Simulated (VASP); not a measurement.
Wanted: the native input for a VASP 6.6.1 run.

```yaml
Task: single point
Functional: PBE
Dispersion: D3(BJ)
Potentials_or_basis: VASP PAW PBE potentials, release 64 (C)
Cutoff: 520 eV
k_mesh: 15 × 15 × 15
Occupations: gaussian, width 0.05 eV
Spin: no spin polarisation
Dipole_correction: no
Further_INCAR_settings: ALGO = Normal; EDIFF = 1e-07; NBANDS = 11
```

The structure of C lies in POSCAR:

```
C
1.0
    1.2324809262      0.7115731945      3.3609366220
   -1.2324809262      0.7115731945      3.3609366220
    0.0000000000     -1.4231463891      3.3609366220
C
2
Direct
    0.1619642266      0.1619642266      0.2041243307
    0.8380357734      0.8380357734      0.7958756693
```

This cell differs from its parent crystal: atoms displaced along several vibrational modes.

The input as run:

INCAR

```
SYSTEM = C
PREC     = Accurate       ! precision mode
ENCUT    = 520            ! plane-wave cutoff, eV
EDIFF    = 1E-7           ! SCF threshold, eV
ISMEAR   = 0              ! smearing method
SIGMA    = 0.05           ! smearing width, eV
LREAL    = .FALSE.        ! projectors in reciprocal space
LASPH    = .TRUE.         ! aspherical terms in the spheres
NELM     = 80             ! most SCF steps
ALGO     = Normal         ! electronic algorithm
ISIF     = 2              ! what is computed and relaxed
LWAVE    = .FALSE.        ! write WAVECAR
LCHARG   = .FALSE.        ! write CHGCAR
GGA      = PE             ! functional
IVDW     = 12             ! dispersion correction
NBANDS   = 11             ! bands
```

KPOINTS

```
Automatic mesh
0
G
  15 15 15
  0 0 0
```

Potentials or basis: VASP PAW PBE potentials, release 64 (C).

The run is started by

```sh
$ cat potpaw_PBE.64/C/POTCAR > POTCAR
$ mpirun -np 1 vasp_std > vasp.out
```

Results of the run:

```
Pressure                   : 5.4 GPa
Largest force              : 7.461 eV/Å
Dispersion energy per atom : -0.156 eV
```

Caveat: the cell differs from its parent crystal (atoms displaced along several vibrational modes); the stress differs along the axes, from -5 to 23 GPa; forces of over 1 eV/Å act on the atoms, so gaps and moduli don't describe the material at rest.

It took 110 s on 1 thread of Intel(R) Xeon(R) 6975P-C (Granite Rapids), on a shared host, peak memory 0.27 GiB.
